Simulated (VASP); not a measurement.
## GaAs (GaAs (110), 3 layers): single point with PBE

GaAs (GaAs (110), 3 layers), a slab with vacuum:

```
CELL_PARAMETERS angstrom
4.06206 0.00000 0.00000
0.00000 5.74461 0.00000
0.00000 0.00000 20.06210
ATOMIC_POSITIONS crystal
Ga 0.25000 0.12500 0.39876
Ga 0.75000 0.62500 0.50000
Ga 0.25000 0.12500 0.60124
As 0.75000 0.87500 0.39876
As 0.25000 0.37500 0.50000
As 0.75000 0.87500 0.60124
```

```
Program             : VASP 6.6.1
Task                : single point
Functional          : PBE
Potentials or basis : VASP PAW PBE potentials, release 64 (Ga_d, As)
Cutoff              : 520 eV
k mesh              : 8 × 5 × 1
Occupations         : fermi-dirac, width 0.02 eV
Spin                : no spin polarisation
```

The largest force is 1.291 eV/Å. The band gap on the k mesh is zero (filled and empty bands touch).

Forces in eV/Å, atoms in the order of the input:
```
Ga   0.000 -1.060  0.735
Ga   0.000  0.577  0.000
Ga   0.000 -1.060 -0.735
As   0.000  0.403 -1.227
As   0.000  0.735  0.000
As   0.000  0.403  1.227
```

Levels at points of the mesh, in eV from the Fermi level:
```
           k point  band 25  band 26  band 27  band 28  band 29  band 30
(0.00, 0.00, 0.00)    -0.91    -0.57    -0.22     0.27     1.74     1.98
(0.50, 0.00, 0.00)    -2.08    -1.00    -0.01     0.08     1.02     2.36
```

Run time: 13 min on 1 thread of AMD EPYC 7R13, with other jobs on the host, peak memory 0.55 GiB.
